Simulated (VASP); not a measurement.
# As: single point with r2SCAN+rVV10

The system is As, a sheet with vacuum.

```xyz
2
Lattice="3.5596 0.0000 0.0000 -1.7798 3.0827 0.0000 0.0000 0.0000 26.6000" Properties=species:S:1:pos:R:3 pbc="T T T"
As    0.0000    2.0551    7.0142
As    1.7798    1.0276    8.3858
```

```
Program                : VASP 6.6.1
Task                   : single point
Functional             : r2SCAN
Dispersion             : rVV10
Potentials or basis    : VASP PAW PBE potentials, release 64 (As)
Cutoff                 : 440 eV
k mesh                 : 12 × 12 × 1
Occupations            : gaussian, width 0.03 eV
Spin                   : no spin polarisation
Dipole correction      : yes
Further INCAR settings : ALGO = Normal; EDIFF = 1e-06; NBANDS = 12
```

```json
{
  "Largest force": "0.100 eV/Å",
  "Band gap on the k mesh": "1.94 eV (least direct gap 2.45 eV)"
}
```

Forces on the atoms (eV/Å):
```
As   0.000  0.000 -0.100
As   0.000  0.000  0.100
```

Levels at points of the mesh, in eV from the valence-band top:
```tsv
k point	band 1	band 2	band 3	band 4	band 5	band 6	band 7	band 8	band 9	band 10
(0.00, 0.00, 0.00)	-14.30	-7.33	-0.53	0.00	0.00	2.56	3.85	3.85	5.47	5.67
(0.50, 0.00, 0.00)	-11.62	-9.50	-3.54	-2.05	-1.59	2.30	3.54	5.01	6.88	9.19
```

Wall time 5.7 min on 1 thread of Intel(R) Xeon(R) Processor (Emerald Rapids) (shared host), peak memory 0.75 GiB.

Caveat: the PAW data sets were made with another functional, which shifts forces and pressure a little.
